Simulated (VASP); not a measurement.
# RaH2 (Fm-3m) in VASP: notebook, part 2 of 2

VASP 6.6.1.

## (3) Single point, PBEsol (21.53 Å³/atom)

This run uses another cell than the first one, of 21.53 Å³/atom.

Contents of INCAR:

```
PREC     = Accurate       # precision mode
ENCUT    = 500            # plane-wave cutoff, eV
EDIFF    = 1E-6           # SCF threshold, eV
ISMEAR   = 0              # smearing method
SIGMA    = 0.05           # smearing width, eV
LREAL    = F              # projectors in reciprocal space
LASPH    = T              # aspherical terms in the spheres
NELM     = 120            # most SCF steps
ALGO     = Normal         # electronic algorithm
ISIF     = 2              # what is computed and relaxed
LWAVE    = F              # write WAVECAR
LCHARG   = F              # write CHGCAR
GGA      = PS             # functional
NBANDS   = 13             # bands
GGA_COMPAT= F
```

Contents of KPOINTS:

```
Automatic mesh
0
Gamma
  6 6 6
```

Contents of POSCAR:

```
RaH2
1.0
    0.0000000000      3.1844797070      3.1844797070
    3.1844797070      0.0000000000      3.1844797070
    3.1844797070      3.1844797070      0.0000000000
Ra H
1 2
Direct
    0.0000000000      0.0000000000      0.0000000000
    0.2500000000      0.2500000000      0.2500000000
    0.7500000000      0.7500000000      0.7500000000
```

Potentials or basis: VASP PAW PBE potentials, release 64 (Ra_sv, H).

On the command line:

```sh
> cat potpaw_PBE.64/Ra_sv/POTCAR potpaw_PBE.64/H/POTCAR > POTCAR
> mpirun -np 1 vasp_std > vasp.out
```

OUTCAR:

```text
PREC = Accurate
   ENCUT = 500
   EDIFF = 1E-6
   ISMEAR = 0
   LREAL = F
   LASPH = T
   NELM = 120
   ISIF = 2
   GGA = PS

 ion  position               nearest neighbor table
   1  0.000  0.000  0.000-
   2  0.250  0.250  0.250-
   3  0.750  0.750  0.750-

  LATTYP: Found a face centered cubic cell.
 ALAT       =     6.3689594140

  Lattice vectors:

 A1 = (   0.0000000000,   3.1844797070,   3.1844797070)
 A2 = (   3.1844797070,   0.0000000000,   3.1844797070)
 A3 = (   3.1844797070,   3.1844797070,   0.0000000000)

Analysis of symmetry for initial positions (statically):
=====================================================================
 Subroutine PRICEL returns:
 Original cell was already a primitive cell.

 Routine SETGRP: Setting up the symmetry group for a
 face centered cubic supercell.

 Subroutine GETGRP returns: Found 48 space group operations
 (whereof 48 operations were pure point group operations)
 out of a pool of 48 trial point group operations.

The static configuration has the point symmetry O_h .

Analysis of symmetry for dynamics (positions and initial velocities):
=====================================================================
 Subroutine PRICEL returns:
 Original cell was already a primitive cell.

 Routine SETGRP: Setting up the symmetry group for a
 face centered cubic supercell.

 Subroutine GETGRP returns: Found 48 space group operations
 (whereof 48 operations were pure point group operations)
 out of a pool of 48 trial point group operations.

The dynamic configuration has the point symmetry O_h .

 Subroutine INISYM returns: Found 48 space group operations
 (whereof 48 operations are pure point group operations),
 and found     1 'primitive' translations

----------------------------------------------------------------------------------------

                                     Primitive cell

  volume of cell :      64.5871

  direct lattice vectors                    reciprocal lattice vectors
     0.000000000  3.184479707  3.184479707    -0.157011520  0.157011520  0.157011520
     3.184479707  0.000000000  3.184479707     0.157011520 -0.157011520  0.157011520
     3.184479707  3.184479707  0.000000000     0.157011520  0.157011520 -0.157011520

  length of vectors
     4.503534391  4.503534391  4.503534391     0.271951930  0.271951930  0.271951930

  position of ions in fractional coordinates (direct lattice)
     0.000000000  0.000000000  0.000000000
     0.250000000  0.250000000  0.250000000
     0.750000000  0.750000000  0.750000000

  ion indices of the primitive-cell ions
   primitive index   ion index
                 1           1
                 2           2
                 3           3

----------------------------------------------------------------------------------------

 KPOINTS: Automatic mesh

Automatic generation of k-mesh.
 Grid dimensions read from file:
[... 25 lines left out ...]
  0.500000  0.000000  0.000000      4.000000
  0.166667  0.166667  0.000000      6.000000
  0.333333  0.166667  0.000000     24.000000
[... 8 lines left out ...]
 -0.333333  0.333333  0.166667     24.000000
 -0.333333  0.500000  0.166667     12.000000
   k-points           NKPTS =     16   k-points in BZ     NKDIM =     16   number of bands    NBANDS=     13
   number of dos      NEDOS =    301   number of ions     NIONS =      3
   total plane-waves  NPLWV =  46656
   dimension x,y,z NGX =    36 NGY =   36 NGZ =   36
   dimension x,y,z NGXF=    72 NGYF=   72 NGZF=   72
   ions per type =               1   2
   NGX,Y,Z   is equivalent  to a cutoff of  13.29, 13.29, 13.29 a.u.
   NGXF,Y,Z  is equivalent  to a cutoff of  26.58, 26.58, 26.58 a.u.
 SYSTEM =  unknown system
   PREC   = accura    normal or accurate (medium, high low for compatibility)
   ISTART =      0    job   : 0-new  1-cont  2-samecut
   ICHARG =      2    charge: 1-file 2-atom 10-const
   ISPIN  =      1    spin polarized calculation?
   LNONCOLLINEAR =      F non collinear calculations
   LSORBIT =      F    spin-orbit coupling
   LASPH  =      T    aspherical Exc in radial PAW
   ENCUT  =  500.0 eV  36.75 Ry    6.06 a.u.   8.21  8.21  8.21*2*pi/ulx,y,z
   NELM   =    120;   NELMIN=  2; NELMDL= -5     # of ELM steps
   EDIFF  = 0.1E-05   stopping-criterion for ELM
   LREAL  =      F    real-space projection
   EDIFFG = 0.1E-04   stopping-criterion for IOM
   NSW    =      0    number of steps for IOM
   IBRION =     -1    ionic relax: 0-MD 1-quasi-New 2-CG
   NFREE  =      0    steps in history (QN), initial steepest desc. (CG)
   ISIF   =      2    stress and relaxation
   ISYM   =      2    0-nonsym 1-usesym 2-fastsym
   POTIM  = 0.5000    time-step for ionic-motion
   TEBEG  =    0.0;   TEEND  =   0.0 temperature during run
   PSTRESS=    0.0 pullay stress
   NELECT =      12.0000    total number of electrons
   NUPDOWN=      -1.0000    fix difference up-down
   EMIN   =  10.00;   EMAX   =-10.00  energy-range for DOS
   EFERMI =   0.00;   METHOD = LEGACY
   ISMEAR =     0;   SIGMA  =   0.05  broadening in eV -4-tet -1-fermi 0-gaus
   EFERMI_NEDOS =   21; number of points for ismear=-14 and -15
   IALGO  =     38    algorithm
   IMIX   =      4    mixing-type and parameters
     AMIX     =   0.40;   BMIX     =  1.00
     AMIX_MAG =   1.60;   BMIX_MAG =  1.00
  volume/ion in A,a.u.               =      21.53       145.28
  Fermi-wavevector in a.u.,A,eV,Ry     =   0.934157  1.765302 11.873127  0.872650
  Thomas-Fermi vector in A             =   2.060933
   LORBIT       =      0    0 simple, 1 ext, 2 COOP (PROOUT), +10 PAW based schemes
   GGA     = PS    functional components
   LHFCALC =     F    Hartree Fock is set to
   AEXX    =    0.0000 exact exchange contribution
   IVDW    =     0    specifies the selected vdW correction
   LEPSILON=     F    determine dielectric tensor
   LRPA    =     F    only Hartree local field effects (RPA)
 non-spin polarized calculation
 Gauss-broadening in eV      SIGMA  =   0.05
  energy-cutoff  :      500.00
  volume of cell :       64.59
 maximum number of plane-waves:      1676
 NGX is ok and might be reduce to    36
   NGX = 17   NGY = 17   NGZ = 17

 number of electron      12.0000000 magnetization

 Free energy of the ion-electron system (eV)
  ---------------------------------------------------
  ext. energy  EPLUGINS =         0.00000000
  ---------------------------------------------------
  free energy    TOTEN  =        -9.27540141 eV

  energy without entropy =       -9.27540141  energy(sigma->0) =       -9.27540141

 E-fermi :   1.4605     XC(G=0):  -8.2055

 val. band max:        1.1462932694   @ k =   0.0000   0.0000   0.0000
 cond. band min:       2.4527787844   @ k =   0.5000   0.5000   0.0000
 fundamental gap:      1.3064855150
 Fermi energy:         1.4604509144

 k-point     1 :       0.0000    0.0000    0.0000
  band No.  band energies     occupation
      1     -27.0862      2.00000
      2      -8.5479      2.00000
      3      -8.5479      2.00000
      4      -8.5479      2.00000
      5      -2.4058      2.00000
      6       1.1463      2.00000
      7       5.1177      0.00000
      8       5.1177      0.00000
      9       5.1177      0.00000
     10       7.5432      0.00000
     11       7.5432      0.00000
     12       8.9687      0.00000
     13       9.1670      0.00000
[... 226 lines left out ...]
  band No.  band energies     occupation
      1     -27.0329      2.00000
      2      -9.3191      2.00000
      3      -9.0045      2.00000
      4      -8.8404      2.00000
      5      -0.1763      2.00000
      6       0.6969      2.00000
      7       3.1110      0.00000
      8       5.7730      0.00000
      9       8.3327      0.00000
     10       8.8013      0.00000
     11       9.4397      0.00000
     12       9.4667      0.00000
     13      10.8748      0.00000

------------------------ aborting loop because EDIFF is reached ----------------------------------------

  FORCE on cell =-STRESS in cart. coord.  units (eV):
  Direction    XX          YY          ZZ          XY          YZ          ZX
  --------------------------------------------------------------------------------------
  -------------------------------------------------------------------------------------
  Total        0.4573555      0.4573555      0.4573555     -0.0000000      0.0000000     -0.0000000
  in kB       11.3453794     11.3453794     11.3453794     -0.0000000      0.0000000     -0.0000000
  external PRESSURE =      11.3453794 kB  Pullay stress =       0.0000000 kB

 VOLUME and BASIS-vectors are now :
 -----------------------------------------------------------------------------
  energy-cutoff  :      500.00
  volume of cell :       64.59
      direct lattice vectors                 reciprocal lattice vectors
     0.000000000  3.184479707  3.184479707    -0.157011520  0.157011520  0.157011520
     3.184479707  0.000000000  3.184479707     0.157011520 -0.157011520  0.157011520
     3.184479707  3.184479707  0.000000000     0.157011520  0.157011520 -0.157011520

 POSITION                                       TOTAL-FORCE (eV/Angst)
 -----------------------------------------------------------------------------------
      0.00000      0.00000      0.00000         0.000000      0.000000      0.000000
      1.59224      1.59224      1.59224         0.000000      0.000000      0.000000
      4.77672      4.77672      4.77672        -0.000000     -0.000000     -0.000000
 -----------------------------------------------------------------------------------
    total drift:                               -0.000000      0.000000      0.000000

  FREE ENERGIE OF THE ION-ELECTRON SYSTEM (eV)
  ---------------------------------------------------
  free  energy   TOTEN  =        -9.2754014112 eV

  energy  without entropy=       -9.2754014112  energy(sigma->0) =       -9.27540141
```

Wall time 32 s (1 thread of Intel Xeon Platinum 8488C (Sapphire Rapids), shared host); peak memory 0.21 GiB.

What came out:

```
Free energy            : -9.2754 eV
Pressure               : 1.1 GPa
Band gap on the k mesh : 1.31 eV (least direct gap 1.32 eV)
```

Levels at points of the mesh, in eV from the valence-band top:
```
           k point  band 2  band 3  band 4  band 5  band 6  band 7  band 8  band 9  band 10  band 11
(0.00, 0.00, 0.00)   -9.69   -9.69   -9.69   -3.55    0.00    3.97    3.97    3.97     6.40     6.40
(0.50, 0.00, 0.00)  -10.61   -9.80   -9.80   -2.30   -0.03    3.98    3.98    4.98     7.40     7.94
(0.50, 0.50, 0.00)  -10.61   -9.98   -9.98   -1.76   -0.01    1.31    6.99    6.99     8.13     8.27
```

Caveat: the PAW data sets were made with another functional, which shifts forces and pressure a little; spin-orbit coupling is left out, which moves the levels of the heavy elements. A k mesh can miss the band edges.
